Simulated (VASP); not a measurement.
# YbCr2Ge2 (I4/mmm) in VASP: density of states with PBE

Aim: the density of states of YbCr2Ge2 with PBE.

All numbers are computed with VASP 6.6.1; they aren't measurements. Logs are shortened: lines on timing, memory, paths and dates and some standing lists are left out, and cuts for length are marked.

### Step 1. The cell of the first run

The structure is tetragonal, space group I4/mmm (No. 139). Conventional cell: a = 3.963 Å, b = 3.963 Å, c = 10.723 Å, α = 90.00°, β = 90.00°, γ = 90.00°. Within 3.2 Å of Ge (site symmetry 4mm) lie 1 Ge at 2.44 Å and 4 Cr at 2.46 Å and 4 Yb at 3.06 Å. Cr (site symmetry -4m2) has 4 Ge at 2.46 Å and 4 Cr at 2.80 Å within 3.3 Å. Yb (site symmetry 4/mmm) has 8 Ge at 3.06 Å and 8 Cr at 3.33 Å and 4 Yb at 3.96 Å within 4.0 Å.

### Step 2. Density of states, PBE

Input file POSCAR:

```
YbCr2Ge2
1.0
    0.0000000000      3.9626535500      0.0000000000
    3.9626535500      0.0000000000      0.0000000000
    1.9813267700      1.9813267700     -5.3614220600
Ge Cr Yb
2 2 1
Direct
    0.3863000000      0.3863000000      0.2274000000
    0.6137000000      0.6137000000      0.7726000000
    0.7500000000      0.2500000000      0.5000000000
    0.2500000000      0.7500000000      0.5000000000
    0.0000000000      0.0000000000      0.0000000000
```

Input file INCAR.step1:

```
SYSTEM = YbCr2Ge2
PREC = Accurate ; ENCUT = 520
EDIFF = 1E-7 ; ISMEAR = -1
SIGMA = 0.1 ; LREAL = .FALSE.
LASPH = .TRUE. ; NELM = 60
ALGO = Normal ; ISIF = 2
LWAVE = .FALSE. ; LCHARG = .TRUE.
LMAXMIX = 6 ; GGA = PE
NBANDS = 46
```

Input file KPOINTS.step1:

```
Automatic mesh
0
G
  6 6 6
  0 0 0
```

Input file INCAR.step2:

```
SYSTEM = YbCr2Ge2
PREC = Accurate ; ENCUT = 520
EDIFF = 1E-7 ; ISMEAR = -5
SIGMA = 0.1 ; LREAL = .FALSE.
LASPH = .TRUE. ; NELM = 60
ALGO = Normal ; ISIF = 2
LWAVE = .FALSE. ; LCHARG = .FALSE.
LMAXMIX = 6 ; GGA = PE
LORBIT = 11 ; NEDOS = 2001
ICHARG = 11
```

Input file KPOINTS.step2:

```
Automatic mesh
0
G
  9 9 9
  0 0 0
```

Potentials or basis: VASP PAW PBE potentials, release 64 (Ge_d, Cr_pv, Yb).

Started as:

```
> cat potpaw_PBE.64/Ge_d/POTCAR potpaw_PBE.64/Cr_pv/POTCAR potpaw_PBE.64/Yb/POTCAR > POTCAR
> cp INCAR.step1 INCAR
> cp KPOINTS.step1 KPOINTS
> mpirun -np 1 vasp_std > vasp.out
> cp INCAR.step2 INCAR
> cp KPOINTS.step2 KPOINTS
> mpirun -np 1 vasp_std > vasp.out
```

OUTCAR:

```text
SYSTEM = YbCr2Ge2
   PREC = Accurate
   ENCUT = 520
   EDIFF = 1E-7
   ISMEAR = -5
   LREAL = .FALSE.
   LASPH = .TRUE.
   NELM = 60
   ISIF = 2
   GGA = PE
   LORBIT = 11
   ICHARG = 11

 ion  position               nearest neighbor table
   1  0.386  0.386  0.227-   2 2.44   3 2.46   4 2.46   4 2.46   3 2.46   5 3.06   5 3.06   5 3.06
                             5 3.06
   2  0.614  0.614  0.773-   1 2.44   3 2.46   4 2.46   3 2.46   4 2.46   5 3.06   5 3.06   5 3.06
                             5 3.06
   3  0.750  0.250  0.500-   1 2.46   2 2.46   1 2.46   2 2.46   4 2.80   4 2.80   4 2.80   4 2.80
                             5 3.33   5 3.33   5 3.33   5 3.33
   4  0.250  0.750  0.500-   1 2.46   2 2.46   1 2.46   2 2.46   3 2.80   3 2.80   3 2.80   3 2.80
                             5 3.33   5 3.33   5 3.33   5 3.33
   5  0.000  0.000  0.000-   1 3.06   2 3.06   2 3.06   2 3.06   1 3.06   1 3.06   2 3.06   1 3.06
                             4 3.33   3 3.33   4 3.33   3 3.33   3 3.33   4 3.33   4 3.33   3 3.33

  LATTYP: Found a body centered tetragonal cell.
 ALAT       =     3.9626535500
 C/A-ratio  =     2.7059756763

  Lattice vectors:

 A1 = (  -1.9813267700,   1.9813267800,   5.3614220600)
 A2 = (   1.9813267800,  -1.9813267700,   5.3614220600)
 A3 = (   1.9813267700,   1.9813267700,  -5.3614220600)

Analysis of symmetry for initial positions (statically):
=====================================================================
 Subroutine PRICEL returns:
 Original cell was already a primitive cell.

 Routine SETGRP: Setting up the symmetry group for a
 body centered tetragonal supercell.

 Subroutine GETGRP returns: Found 16 space group operations
 (whereof 16 operations were pure point group operations)
 out of a pool of 16 trial point group operations.

The static configuration has the point symmetry D_4h.

Analysis of symmetry for dynamics (positions and initial velocities):
=====================================================================
 Subroutine PRICEL returns:
 Original cell was already a primitive cell.

 Routine SETGRP: Setting up the symmetry group for a
 body centered tetragonal supercell.

 Subroutine GETGRP returns: Found 16 space group operations
 (whereof 16 operations were pure point group operations)
 out of a pool of 16 trial point group operations.

The dynamic configuration has the point symmetry D_4h.

 Subroutine INISYM returns: Found 16 space group operations
 (whereof 16 operations are pure point group operations),
 and found     1 'primitive' translations

----------------------------------------------------------------------------------------

                                     Primitive cell

  volume of cell :      84.1884

  direct lattice vectors                    reciprocal lattice vectors
     0.000000000  3.962653550  0.000000000     0.000000000  0.252356152  0.093258839
     3.962653550  0.000000000  0.000000000     0.252356152  0.000000000  0.093258839
     1.981326770  1.981326770 -5.361422060     0.000000000  0.000000000 -0.186517679

  length of vectors
     3.962653550  3.962653550  6.049475849     0.269036872  0.269036872  0.186517679

  position of ions in fractional coordinates (direct lattice)
     0.386300000  0.386300000  0.227400000
     0.613700000  0.613700000  0.772600000
     0.750000000  0.250000000  0.500000000
     0.250000000  0.750000000  0.500000000
     0.000000000  0.000000000  0.000000000

  ion indices of the primitive-cell ions
   primitive index   ion index
                 1           1
                 2           2
                 3           3
                 4           4
                 5           5

----------------------------------------------------------------------------------------

 KPOINTS: Automatic mesh

Automatic generation of k-mesh.
 Grid dimensions read from file:
 generate k-points for:    9    9    9

 Generating k-lattice:

  Cartesian coordinates                     Fractional coordinates (reciprocal lattice)
     0.000000000  0.028039572  0.010362093     0.111111111  0.000000000  0.000000000
     0.028039572  0.000000000  0.010362093     0.000000000  0.111111111  0.000000000
     0.000000000  0.000000000 -0.020724187     0.000000000  0.000000000  0.111111111

  Length of vectors
     0.029892986  0.029892986  0.020724187

  Shift w.r.t. Gamma in fractional coordinates (k-lattice)
     0.000000000  0.000000000  0.000000000

 TETIRR: Found   2011 inequivalent tetrahedra from     4374

 Subroutine IBZKPT returns following result:
 ===========================================

 Found     75 irreducible k-points:

 Following reciprocal coordinates:
            Coordinates               Weight
  0.000000  0.000000  0.000000      1.000000
  0.111111  0.000000  0.000000      8.000000
  0.222222  0.000000  0.000000      8.000000
  0.333333  0.000000  0.000000      8.000000
  0.444444  0.000000  0.000000      8.000000
  0.111111  0.111111  0.000000      8.000000
[... 16 lines left out ...]
 -0.333333  0.333333  0.000000      4.000000
  0.444444  0.444444  0.000000      8.000000
 [... further k-points ...]
   k-points           NKPTS =     75   k-points in BZ     NKDIM =     75   number of bands    NBANDS=     45
   number of dos      NEDOS =   2001   number of ions     NIONS =      5
   total plane-waves  NPLWV =  43200
   dimension x,y,z NGX =    30 NGY =   30 NGZ =   48
   dimension x,y,z NGXF=    60 NGYF=   60 NGZF=   96
   ions per type =               2   2   1
   NGX,Y,Z   is equivalent  to a cutoff of  12.59, 12.59, 13.19 a.u.
   NGXF,Y,Z  is equivalent  to a cutoff of  25.17, 25.17, 26.38 a.u.
 SYSTEM =  YbCr2Ge2
   PREC   = accura    normal or accurate (medium, high low for compatibility)
   ISTART =      0    job   : 0-new  1-cont  2-samecut
   ICHARG =     11    charge: 1-file 2-atom 10-const
   ISPIN  =      1    spin polarized calculation?
   LNONCOLLINEAR =      F non collinear calculations
   LSORBIT =      F    spin-orbit coupling
   LASPH  =      T    aspherical Exc in radial PAW
   ENCUT  =  520.0 eV  38.22 Ry    6.18 a.u.   7.37  7.37 11.25*2*pi/ulx,y,z
   NELM   =     60;   NELMIN=  2; NELMDL=  0     # of ELM steps
   EDIFF  = 0.1E-06   stopping-criterion for ELM
   LREAL  =      F    real-space projection
   EDIFFG = 0.1E-05   stopping-criterion for IOM
   NSW    =      0    number of steps for IOM
   IBRION =     -1    ionic relax: 0-MD 1-quasi-New 2-CG
   NFREE  =      0    steps in history (QN), initial steepest desc. (CG)
   ISIF   =      2    stress and relaxation
   ISYM   =      2    0-nonsym 1-usesym 2-fastsym
   POTIM  = 0.5000    time-step for ionic-motion
   TEBEG  =    0.0;   TEEND  =   0.0 temperature during run
   PSTRESS=    0.0 pullay stress
   NELECT =      76.0000    total number of electrons
   NUPDOWN=      -1.0000    fix difference up-down
   EMIN   =  10.00;   EMAX   =-10.00  energy-range for DOS
   EFERMI =   0.00;   METHOD = LEGACY
   ISMEAR =    -5;   SIGMA  =   0.10  broadening in eV -4-tet -1-fermi 0-gaus
   EFERMI_NEDOS =   21; number of points for ismear=-14 and -15
   IALGO  =     38    algorithm
   IMIX   =      4    mixing-type and parameters
     AMIX     =   0.40;   BMIX     =  1.00
     AMIX_MAG =   1.60;   BMIX_MAG =  1.00
  volume/ion in A,a.u.               =      16.84       113.63
  Fermi-wavevector in a.u.,A,eV,Ry     =   1.582202  2.989928 34.060329  2.503364
  Thomas-Fermi vector in A             =   2.682161
   LORBIT       =     11    0 simple, 1 ext, 2 COOP (PROOUT), +10 PAW based schemes
   GGA     = PE    functional components
   LHFCALC =     F    Hartree Fock is set to
   AEXX    =    0.0000 exact exchange contribution
   IVDW    =     0    specifies the selected vdW correction
   LEPSILON=     F    determine dielectric tensor
   LRPA    =     F    only Hartree local field effects (RPA)
 non-spin polarized calculation
 Fermi weights with tetrahedron method with Bloechl corrections
  energy-cutoff  :      520.00
  volume of cell :       84.19
 maximum number of plane-waves:      2307
 NGX is ok and might be reduce to    30

 number of electron      76.0000029 magnetization

 Free energy of the ion-electron system (eV)
  ---------------------------------------------------
  ext. energy  EPLUGINS =         0.00000000
  ---------------------------------------------------
  free energy    TOTEN  =       -32.47303345 eV

  energy without entropy =      -32.47303345  energy(sigma->0) =      -32.47303345

 E-fermi :   6.6649     XC(G=0): -11.9842

 val. band max:        6.7079334487   @ k =  -0.3333   0.0000   0.1111
 cond. band min:       6.6290785551   @ k =   0.4444   0.0000   0.1111
 fundamental gap:     -0.0788548935
 Fermi energy:         6.6648668279

 k-point     1 :       0.0000    0.0000    0.0000
  band No.  band energies     occupation
      1     -44.7759      2.00000
      2     -36.4149      2.00000
      3     -36.4149      2.00000
      4     -36.2440      2.00000
      5     -36.2440      2.00000
      6     -36.2385      2.00000
[... 37 lines left out ...]
     44       9.4232      0.00000
     45       9.4234      0.00000

 k-point     2 :       0.1111    0.0000    0.0000
  band No.  band energies     occupation
      1     -44.7756      2.00000
      2     -36.4103      2.00000
      3     -36.4098      2.00000
      4     -36.2497      2.00000
      5     -36.2492      2.00000
      6     -36.2372      2.00000
[... 1048 lines left out ...]
 k-point    24 :       0.4444    0.4444    0.0000
  band No.  band energies     occupation
      1     -44.7716      2.00000
      2     -36.4384      2.00000
      3     -36.4334      2.00000
      4     -36.2327      2.00000
      5     -36.2275      2.00000
      6     -36.2171      2.00000
[... 37 lines left out ...]
     44       8.7729      0.00000
     45       9.6508      0.00000

 [... further k-points ...]

------------------------ aborting loop because EDIFF is reached ----------------------------------------

  FORCE on cell =-STRESS in cart. coord.  units (eV):
  Direction    XX          YY          ZZ          XY          YZ          ZX
  --------------------------------------------------------------------------------------
  -------------------------------------------------------------------------------------
  Total      -47.2289766    -47.2289766    -41.9845096     -0.0000000     -0.0000000     -0.0000000
  in kB     -898.8079645   -898.8079645   -799.0012556     -0.0000000     -0.0000007     -0.0000007
  external PRESSURE =    -865.5390615 kB  Pullay stress =       0.0000000 kB

 VOLUME and BASIS-vectors are now :
 -----------------------------------------------------------------------------
  energy-cutoff  :      520.00
  volume of cell :       84.19
      direct lattice vectors                 reciprocal lattice vectors
     0.000000000  3.962653550  0.000000000     0.000000000  0.252356152  0.093258839
     3.962653550  0.000000000  0.000000000     0.252356152  0.000000000  0.093258839
     1.981326770  1.981326770 -5.361422060     0.000000000  0.000000000 -0.186517679

 POSITION                                       TOTAL-FORCE (eV/Angst)
 -----------------------------------------------------------------------------------
      1.98133      1.98133     -1.21919        -0.000000     -0.000000     -0.370763
      3.96265      3.96265     -4.14223         0.000000      0.000000      0.370763
      1.98133      3.96265     -2.68071         0.000000     -0.000000      0.000000
      3.96265      1.98133     -2.68071        -0.000000      0.000000      0.000000
      0.00000      0.00000      0.00000         0.000000      0.000000      0.000000
 -----------------------------------------------------------------------------------
    total drift:                               -0.000000     -0.000000      0.000000

  FREE ENERGIE OF THE ION-ELECTRON SYSTEM (eV)
  ---------------------------------------------------
  free  energy   TOTEN  =       -32.4730334525 eV

  energy  without entropy=      -32.4730334525  energy(sigma->0) =      -32.47303345

 total charge

# of ion       s       p       d       f       tot
--------------------------------------------------
    1        1.117   1.418  10.058   0.000  12.593
    2        1.117   1.418  10.058   0.000  12.593
    3        0.319   6.287   4.098   0.000  10.703
    4        0.319   6.287   4.098   0.000  10.703
    5        2.133   6.047   0.451  13.656  22.287
--------------------------------------------------
tot          5.006  21.455  28.762  13.656  68.879
```

Run time: 13 min. Hardware: 1 thread of Intel Xeon Platinum 8259CL at 2.50GHz (Skylake/Cascade Lake), shared host; peak memory 0.41 GiB.

Results:

| Item | Value |
| --- | --- |
| Valence electrons inside the program's atomic spheres | Ge 12.59; Cr 10.70; Yb 22.29 |

Caveat: spin-orbit coupling is left out, which moves the levels of the heavy elements; without U or exact exchange the f levels are misplaced, which can close gaps and shift moments and volumes; tetrahedron occupations give inexact forces and stress in metals. Spin polarisation is off, so any magnetic state and its effect on volume and gap are missing.
